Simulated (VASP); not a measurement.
Set up this calculation in VASP 6.6.1, as the native input.

```yaml
Task: single point
Functional: PBE
Potentials_or_basis: VASP PAW PBE potentials, release 64 (K_sv)
Cutoff: 500 eV
k_mesh: 13 × 9 × 5
Occupations: gaussian, width 0.15 eV
Spin: no spin polarisation
Dipole_correction: no
Further_INCAR_settings: ALGO = Normal; EDIFF = 1e-06; NBANDS = 36
```

The structure of K lies in POSCAR:

```
K
1.0
    0.2276712823     -4.6471577322     -0.6543226467
    0.9958545339      1.0039531477     -6.5386572807
   14.4684491705     -0.6642189659      1.9892635746
K
6
Direct
    0.2558379960      0.2503337353      0.7242766090
    0.2505747626      0.2499396241      0.0804735968
    0.2532063793      0.2501366797      0.4023751029
    0.7573206138      0.7506515821      0.8852953019
    0.7520573804      0.7502574709      0.2414922897
    0.7546889971      0.7504545265      0.5633937958
```

This cell differs from its parent crystal: the distance across one plane changed.

These files were run (other wordings do the same):

INCAR

```
SYSTEM = K
ALGO = Normal
EDIFF = 1E-6
ENCUT = 500
GGA = PE
GGA_COMPAT = .False.
ISIF = 2
ISMEAR = 0
LASPH = .True.
LCHARG = .True.
LELF = .True.
LREAL = .False.
LUSENCCL = .False.
LVHAR = .True.
LWAVE = .False.
NBANDS = 36
NELM = 120
PREC = Accurate
SIGMA = 0.15
```

KPOINTS

```
k-points
0
Gamma
  13 9 5
  0 0 0
```

Potentials or basis: VASP PAW PBE potentials, release 64 (K_sv).

Launch:

```bash
$ cat potpaw_PBE.64/K_sv/POTCAR > POTCAR
$ mpirun -np 1 vasp_std > vasp.out
```

Results of the run:

| Property | Result |
| --- | --- |
| Pressure | -0.1 GPa |
| Largest force | 0.078 eV/Å |
| Band gap on the k mesh | zero (bands 27 and 28 overlap by 1.35 eV) |

Caveat: the cell differs from its parent crystal (the distance across one plane changed).

Run time: 14 min on 1 × NVIDIA H100 80GB with 1 thread of AMD EPYC 7R13 Processor (Zen 3), with other jobs on the host, peak memory 3.7 GiB.
